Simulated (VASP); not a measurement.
A run of VASP 6.6.1 is set up as follows.

POSCAR

```
HF
1.0
    0.0000000000      1.7321555861      1.7321555861
    1.7321555861      0.0000000000      1.7321555861
    1.7321555861      1.7321555861      0.0000000000
H F
1 1
Direct
    0.0000000000      0.0000000000      0.0000000000
    0.7500000000      0.7500000000      0.7500000000
```

INCAR.step1

```
  ALGO = Normal
  EDIFF = 1E-5
  EDIFFG = -0.005
  ENCUT = 660
  GGA = PE
  GGA_COMPAT = F
  IBRION = 2
  ISIF = 3
  ISMEAR = -1
  LASPH = T
  LCHARG = F
  LREAL = F
  LWAVE = T
  NELM = 120
  NELMIN = 4
  NSW = 100
  PREC = Accurate
  SIGMA = 0.03
```

Contents of INCAR.step2:

```
  ALGO = Normal
  BPARAM = 11.95
  CPARAM = 0.0093
  EDIFF = 1E-7
  EDIFFG = -0.01
  ENCUT = 660
  GGA_COMPAT = F
  IBRION = 2
  ISIF = 3
  ISMEAR = -1
  ISTART = 1
  IVDW_NL = 2
  LASPH = T
  LCHARG = F
  LMIXTAU = T
  LREAL = F
  LUSE_VDW = T
  LWAVE = F
  METAGGA = R2SCAN
  NELM = 120
  NELMIN = 4
  NSW = 100
  PREC = Accurate
  SIGMA = 0.03
```

File KPOINTS:

```
k-points
0
Gamma
  12 12 12
```

Potentials or basis: VASP PAW PBE potentials, release 64 (H, F).

Run with:

```bash
$ cat potpaw_PBE.64/H/POTCAR potpaw_PBE.64/F/POTCAR > POTCAR
$ cp INCAR.step1 INCAR
$ mpirun -np 1 vasp_std > vasp.out
$ cp INCAR.step2 INCAR
$ mpirun -np 1 vasp_std > vasp.out
```

(1) Predict the space group after relaxing (to 0.1 Å).

(2) What does it give for the relaxed volume?

(3) Predict the band gap on the k mesh.

Results:

(1) F-43m (No. 216).

(2) 5.12 Å³/atom.

(3) 6.36 eV.

Caveat: the PAW data sets were made with another functional, which shifts forces and pressure a little.

Cost: the VASP run behind this (2 atoms in its input) took 2.7 min of wall time on one MPI rank of Intel Xeon 8481C. The host was shared, so the time is rough.
